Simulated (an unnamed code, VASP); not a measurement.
Si2W in VASP and in the unnamed code

```xyz
9
Lattice="4.4363 0.0000 0.0000 -2.2181 3.8419 0.0000 0.0000 0.0000 6.9126" Properties=species:S:1:pos:R:3 pbc="T T T"
Si    2.2181    2.3390    3.4563
Si   -0.9166    3.0905    5.7605
Si    0.9166    3.0905    1.1521
Si    0.0000    1.5029    3.4563
Si    3.1347    0.7514    5.7605
Si    1.3015    0.7514    1.1521
W    -1.1091    1.9210    1.1521
W     1.1091    1.9210    5.7605
W     2.2181    0.0000    3.4563
```

Alike in both runs: task single point; functional LDA; k mesh 9 × 9 × 6; occupations gaussian, width 0.03 eV; no spin polarisation.

```csv
,VASP,unnamed code
version,VASP 6.6.1,unnamed code
potentials or method,"VASP PAW LDA potentials, release 64 (Si, W_sv), cutoff 520 eV","scalar-relativistic, plane waves, PAW"
valence electrons in the cell,66,66
```

VASP gave:

```
gap on the k mesh at the Fermi level (eV)                     : 0.06
least direct gap on the mesh (eV)                             : 0.74
pressure (GPa)                                                : 12.3
traceless stress, the component that is largest in VASP (GPa) : -17.98
rms of the force components (eV/Å)                            : 2.033
```

**Question.** What did the unnamed code give for the same quantities?

**Answer.** gap on the k mesh at the Fermi level (eV): 0.05; least direct gap on the mesh (eV): 0.73; pressure (GPa): 11.6; traceless stress, the component that is largest in VASP (GPa): -17.88; rms of the force components (eV/Å): 2.025.

LDA's correlation is that of Perdew and Zunger in VASP and of Perdew and Wang (1992) in the unnamed code. Atom by atom the forces differ by 0.008 eV/Å (rms over components).

Neither program's run includes spin-orbit coupling.

Cost of the runs:

- unnamed code: 10 s of wall time on 4 threads of an Arm Neoverse N1, started by `dft run input.yaml --threads 4 --pin off --max-ram 8192MiB --backend cpu --events-out ev --progress --plain --runs-dir out`.

Each time is that of a single run on a host shared with other jobs, which can slow it. A run may also have computed things that aren't shown. The unnamed code was a development build. These times show the scale of the cost.
